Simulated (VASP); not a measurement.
# BN (I-4m2) in VASP: notebook

Runs on BN. Level: r2SCAN. Tasks: single point.

Everything below comes from runs of VASP 6.6.1. Logs are shortened: lines on timing, memory, paths and dates and some standing lists are left out, and cuts for length are marked.

### 1 The cell of the first run

Symmetry: I-4m2, No. 119, tetragonal system. The conventional cell has a = 2.599 Å, b = 2.599 Å, c = 3.529 Å, α = 90.00°, β = 90.00°, γ = 90.00°. Within 2.1 Å of B (site symmetry -4m2) lie 4 N at 1.57 Å. N (site symmetry -4m2) has 4 B at 1.57 Å within 2.1 Å.

### 2 Single point, r2SCAN

Contents of POSCAR:

```
BN
1.0
    0.0000000000      1.8378397167      1.7643261280
    1.8378397167      0.0000000000      1.7643261280
    1.8378397167      1.8378397167      0.0000000000
B N
1 1
Direct
    0.0000000000      0.0000000000      0.0000000000
    0.7500000000      0.7500000000      0.7500000000
```

Contents of INCAR.step1:

```
PREC = Accurate
ENCUT = 1460
ISMEAR = 0
SIGMA = 0.05
LREAL = False
LASPH = True
NELM = 120
NBANDS = 11
GGA = PE
ALGO = Normal
EDIFF = 1E-5
LWAVE = True
LCHARG = False
GGA_COMPAT = False
```

Contents of INCAR.step2:

```
PREC = Accurate
ENCUT = 1460
EDIFF = 1E-6
ISMEAR = 0
SIGMA = 0.05
LREAL = False
LASPH = True
NELM = 120
ALGO = Normal
ISIF = 2
LWAVE = False
LCHARG = True
METAGGA = R2SCAN
LMIXTAU = True
LELF = True
LVHAR = True
NBANDS = 11
ISTART = 1
GGA_COMPAT = False
```

Contents of KPOINTS:

```
regular mesh
0
Gamma
  12 12 12
```

Potentials or basis: VASP PAW PBE potentials, release 64 (B_h, N_h).

The run is started by

```console
cat potpaw_PBE.64/B_h/POTCAR potpaw_PBE.64/N_h/POTCAR > POTCAR
cp INCAR.step1 INCAR
mpirun -np 1 vasp_std > vasp.out
cp INCAR.step2 INCAR
mpirun -np 1 vasp_std > vasp.out
```

OUTCAR:

```text
PREC = Accurate
   ENCUT = 1460
   EDIFF = 1E-6
   ISMEAR = 0
   LREAL = False
   LASPH = True
   NELM = 120
   ISIF = 2
   METAGGA = R2SCAN
   ISTART = 1

 ion  position               nearest neighbor table
   1  0.000  0.000  0.000-
   2  0.750  0.750  0.750-

  LATTYP: Found a body centered tetragonal cell.
 ALAT       =     2.5990978528
 C/A-ratio  =     1.3576450199

  Lattice vectors:

 A1 = (   0.0000000000,  -1.8378397167,  -1.7643261280)
 A2 = (   0.0000000000,   1.8378397167,  -1.7643261280)
 A3 = (   1.8378397167,   0.0000000000,   1.7643261280)

Analysis of symmetry for initial positions (statically):
=====================================================================
 Subroutine PRICEL returns:
 Original cell was already a primitive cell.

 Routine SETGRP: Setting up the symmetry group for a
 body centered tetragonal supercell.

 Subroutine GETGRP returns: Found  8 space group operations
 (whereof  8 operations were pure point group operations)
 out of a pool of 16 trial point group operations.

The static configuration has the point symmetry D_2d.

Analysis of symmetry for dynamics (positions and initial velocities):
=====================================================================
 Subroutine PRICEL returns:
 Original cell was already a primitive cell.

 Routine SETGRP: Setting up the symmetry group for a
 body centered tetragonal supercell.

 Subroutine GETGRP returns: Found  8 space group operations
 (whereof  8 operations were pure point group operations)
 out of a pool of 16 trial point group operations.

The dynamic configuration has the point symmetry D_2d.

 Subroutine INISYM returns: Found  8 space group operations
 (whereof  8 operations are pure point group operations),
 and found     1 'primitive' translations

----------------------------------------------------------------------------------------

                                     Primitive cell

  volume of cell :      11.9186

  direct lattice vectors                    reciprocal lattice vectors
     0.000000000  1.837839717  1.764326128    -0.272058545  0.272058545  0.283394318
     1.837839717  0.000000000  1.764326128     0.272058545 -0.272058545  0.283394318
     1.837839717  1.837839717  0.000000000     0.272058545  0.272058545 -0.283394318

  length of vectors
     2.547646269  2.547646269  2.599097853     0.477853580  0.477853580  0.477853580

  position of ions in fractional coordinates (direct lattice)
     0.000000000  0.000000000  0.000000000
     0.750000000  0.750000000  0.750000000

  ion indices of the primitive-cell ions
   primitive index   ion index
                 1           1
                 2           2

----------------------------------------------------------------------------------------

 KPOINTS: regular mesh

Automatic generation of k-mesh.
 Grid dimensions read from file:
 generate k-points for:   12   12   12

 Generating k-lattice:

  Cartesian coordinates                     Fractional coordinates (reciprocal lattice)
    -0.022671545  0.022671545  0.023616193     0.083333333 -0.000000000  0.000000000
     0.022671545 -0.022671545  0.023616193    -0.000000000  0.083333333  0.000000000
     0.022671545  0.022671545 -0.023616193     0.000000000  0.000000000  0.083333333

  Length of vectors
     0.039821132  0.039821132  0.039821132

  Shift w.r.t. Gamma in fractional coordinates (k-lattice)
     0.000000000  0.000000000  0.000000000

 Subroutine IBZKPT returns following result:
 ===========================================

 Found    163 irreducible k-points:

 Following reciprocal coordinates:
            Coordinates               Weight
  0.000000  0.000000  0.000000      1.000000
  0.083333 -0.000000  0.000000      8.000000
  0.166667  0.000000  0.000000      8.000000
  0.250000  0.000000  0.000000      8.000000
  0.333333  0.000000  0.000000      8.000000
  0.416667  0.000000  0.000000      8.000000
[... 16 lines left out ...]
  0.500000  0.166667  0.000000      8.000000
 -0.416667  0.166667  0.000000      8.000000
 [... further k-points ...]
   k-points           NKPTS =    163   k-points in BZ     NKDIM =    163   number of bands    NBANDS=     11
   number of dos      NEDOS =    301   number of ions     NIONS =      2
   total plane-waves  NPLWV =  32768
   dimension x,y,z NGX =    32 NGY =   32 NGZ =   32
   dimension x,y,z NGXF=    64 NGYF=   64 NGZF=   64
   ions per type =               1   1
   NGX,Y,Z   is equivalent  to a cutoff of  20.88, 20.88, 20.47 a.u.
   NGXF,Y,Z  is equivalent  to a cutoff of  41.76, 41.76, 40.94 a.u.
 SYSTEM =  unknown system
   PREC   = accura    normal or accurate (medium, high low for compatibility)
   ISTART =      1    job   : 0-new  1-cont  2-samecut
   ICHARG =      0    charge: 1-file 2-atom 10-const
   ISPIN  =      1    spin polarized calculation?
   LNONCOLLINEAR =      F non collinear calculations
   LSORBIT =      F    spin-orbit coupling
   LASPH  =      T    aspherical Exc in radial PAW
   ENCUT  = 1460.0 eV 107.31 Ry   10.36 a.u.   7.94  7.94  8.10*2*pi/ulx,y,z
   NELM   =    120;   NELMIN=  2; NELMDL=  0     # of ELM steps
   EDIFF  = 0.1E-05   stopping-criterion for ELM
   LREAL  =      F    real-space projection
   EDIFFG = 0.1E-04   stopping-criterion for IOM
   NSW    =      0    number of steps for IOM
   IBRION =     -1    ionic relax: 0-MD 1-quasi-New 2-CG
   NFREE  =      0    steps in history (QN), initial steepest desc. (CG)
   ISIF   =      2    stress and relaxation
   ISYM   =      2    0-nonsym 1-usesym 2-fastsym
   POTIM  = 0.5000    time-step for ionic-motion
   TEBEG  =    0.0;   TEEND  =   0.0 temperature during run
   PSTRESS=    0.0 pullay stress
   NELECT =       8.0000    total number of electrons
   NUPDOWN=      -1.0000    fix difference up-down
   EMIN   =  10.00;   EMAX   =-10.00  energy-range for DOS
   EFERMI =   0.00;   METHOD = LEGACY
   ISMEAR =     0;   SIGMA  =   0.05  broadening in eV -4-tet -1-fermi 0-gaus
   EFERMI_NEDOS =   21; number of points for ismear=-14 and -15
   IALGO  =     38    algorithm
   IMIX   =      4    mixing-type and parameters
     AMIX     =   0.40;   BMIX     =  1.00
     AMIX_MAG =   1.60;   BMIX_MAG =  1.00
  volume/ion in A,a.u.               =       5.96        40.22
  Fermi-wavevector in a.u.,A,eV,Ry     =   1.433387  2.708709 27.954506  2.054598
  Thomas-Fermi vector in A             =   2.552911
   LORBIT       =      0    0 simple, 1 ext, 2 COOP (PROOUT), +10 PAW based schemes
   METAGGA = R2SCAN    functional components
   LHFCALC =     F    Hartree Fock is set to
   AEXX    =    0.0000 exact exchange contribution
   IVDW    =     0    specifies the selected vdW correction
   LEPSILON=     F    determine dielectric tensor
   LRPA    =     F    only Hartree local field effects (RPA)
 non-spin polarized calculation
 Gauss-broadening in eV      SIGMA  =   0.05
  energy-cutoff  :     1460.00
  volume of cell :       11.92
 maximum number of plane-waves:      1538
   NGX = 15   NGY = 15   NGZ = 17

 number of electron       8.0000000 magnetization

 Free energy of the ion-electron system (eV)
  ---------------------------------------------------
  ext. energy  EPLUGINS =         0.00000000
  ---------------------------------------------------
  free energy    TOTEN  =       -19.17573463 eV

  energy without entropy =      -19.17573463  energy(sigma->0) =      -19.17573463

 E-fermi :   9.3091     XC(G=0): -13.7088

 val. band max:        9.0537253769   @ k =   0.0000   0.0000   0.0000
 cond. band min:      13.3197106077   @ k =   0.5000   0.5000   0.0000
 fundamental gap:      4.2659852308
 Fermi energy:         9.3091245290

 k-point     1 :       0.0000    0.0000    0.0000
  band No.  band energies     occupation
      1     -12.3771      2.00000
      2       8.6729      2.00000
      3       8.6729      2.00000
      4       9.0537      2.00000
      5      18.1235      0.00000
      6      18.4176      0.00000
      7      18.4176      0.00000
      8      19.6955      0.00000
      9      34.7728      0.00000
     10      36.3385      0.00000
     11      37.8151      0.00000

 k-point     2 :       0.0833   -0.0000    0.0000
  band No.  band energies     occupation
      1     -12.2034      2.00000
      2       7.8290      2.00000
      3       8.4730      2.00000
      4       8.7880      2.00000
      5      18.3013      0.00000
      6      18.6927      0.00000
      7      18.7194      0.00000
      8      20.3028      0.00000
      9      34.5474      0.00000
     10      34.5487      0.00000
     11      35.7875      0.00000

 k-point     3 :       0.1667    0.0000    0.0000
  band No.  band energies     occupation
      1     -11.6892      2.00000
      2       5.6779      2.00000
      3       7.9841      2.00000
      4       8.3576      2.00000
      5      18.6021      0.00000
      6      19.3103      0.00000
      7      19.3692      0.00000
      8      21.7520      0.00000
      9      33.1752      0.00000
     10      33.6510      0.00000
     11      34.6063      0.00000

 k-point     4 :       0.2500    0.0000    0.0000
  band No.  band energies     occupation
      1     -10.8611      2.00000
      2       3.1303      2.00000
      3       7.4155      2.00000
      4       7.8801      2.00000
      5      18.8328      0.00000
      6      19.8442      0.00000
      7      20.0925      0.00000
      8      23.2272      0.00000
      9      33.0362      0.00000
     10      33.0497      0.00000
     11      34.1182      0.00000
[... 239 lines left out ...]
 k-point    22 :       0.4167    0.1667    0.0000
  band No.  band energies     occupation
      1      -8.7763      2.00000
      2       0.2511      2.00000
      3       5.4592      2.00000
      4       5.8813      2.00000
      5      17.5423      0.00000
      6      22.2224      0.00000
      7      22.3888      0.00000
      8      23.0888      0.00000
      9      30.6185      0.00000
     10      36.6931      0.00000
     11      38.3913      0.00000

 k-point    23 :       0.5000    0.1667    0.0000
  band No.  band energies     occupation
      1      -7.8506      2.00000
      2      -1.2669      2.00000
      3       5.3161      2.00000
      4       5.5085      2.00000
      5      17.8477      0.00000
      6      22.1051      0.00000
      7      22.1822      0.00000
      8      24.5310      0.00000
      9      30.7929      0.00000
     10      36.7729      0.00000
     11      37.6774      0.00000

 k-point    24 :      -0.4167    0.1667    0.0000
  band No.  band energies     occupation
      1      -7.7554      2.00000
      2      -1.4186      2.00000
      3       4.8979      2.00000
      4       5.8213      2.00000
      5      18.2504      0.00000
      6      21.7255      0.00000
      7      22.0298      0.00000
      8      25.5213      0.00000
      9      30.7455      0.00000
     10      35.2311      0.00000
     11      36.8657      0.00000

 [... further k-points ...]
[... 5 lines left out ...]
  --------------------------------------------------------------------------------------
  -------------------------------------------------------------------------------------
  Total       -1.0291208     -1.0291208      0.8055274      0.0000000      0.0000000      0.0000000
  in kB     -138.3416091   -138.3416091    108.2846150      0.0000000      0.0000000      0.0000000
  external PRESSURE =     -56.1328677 kB  Pullay stress =       0.0000000 kB

 VOLUME and BASIS-vectors are now :
 -----------------------------------------------------------------------------
  energy-cutoff  :     1460.00
  volume of cell :       11.92
      direct lattice vectors                 reciprocal lattice vectors
     0.000000000  1.837839717  1.764326128    -0.272058545  0.272058545  0.283394318
     1.837839717  0.000000000  1.764326128     0.272058545 -0.272058545  0.283394318
     1.837839717  1.837839717  0.000000000     0.272058545  0.272058545 -0.283394318

 POSITION                                       TOTAL-FORCE (eV/Angst)
 -----------------------------------------------------------------------------------
      0.00000      0.00000      0.00000         0.000000      0.000000      0.000000
      2.75676      2.75676      2.64649        -0.000000     -0.000000     -0.000000
 -----------------------------------------------------------------------------------
    total drift:                                0.000000      0.000000      0.000000

  FREE ENERGIE OF THE ION-ELECTRON SYSTEM (eV)
  ---------------------------------------------------
  free  energy   TOTEN  =       -19.1757346311 eV

  energy  without entropy=      -19.1757346311  energy(sigma->0) =      -19.17573463
```

Run time: 9.4 min. Hardware: 1 thread of AMD EPYC, shared host; peak memory 0.21 GiB.

What came out:

| Property | Result |
| --- | --- |
| Free energy | -19.1757 eV |
| Pressure | -5.6 GPa |
| Band gap on the k mesh | 4.27 eV (least direct gap 9.07 eV) |

Levels at points of the mesh, in eV from the valence-band top:
| k point | band 1 | band 2 | band 3 | band 4 | band 5 | band 6 | band 7 | band 8 |
| --- | --- | --- | --- | --- | --- | --- | --- | --- |
| (0.00, 0.00, 0.00) | -21.43 | -0.38 | -0.38 | 0.00 | 9.07 | 9.36 | 9.36 | 10.64 |
| (0.50, 0.00, 0.00) | -17.18 | -11.24 | -2.56 | -1.93 | 10.02 | 10.94 | 11.80 | 16.07 |
| (0.50, 0.50, 0.00) | -15.46 | -9.10 | -5.66 | -5.66 | 4.27 | 8.85 | 18.94 | 18.94 |
| (0.50, 0.00, 0.50) | -15.93 | -9.70 | -5.11 | -5.08 | 4.98 | 9.85 | 18.47 | 19.08 |

Caveat: the stress differs along the axes, from -14 to 11 GPa; the PAW data sets were made with another functional, which shifts forces and pressure a little.

(Continued in part 2 of 2.)
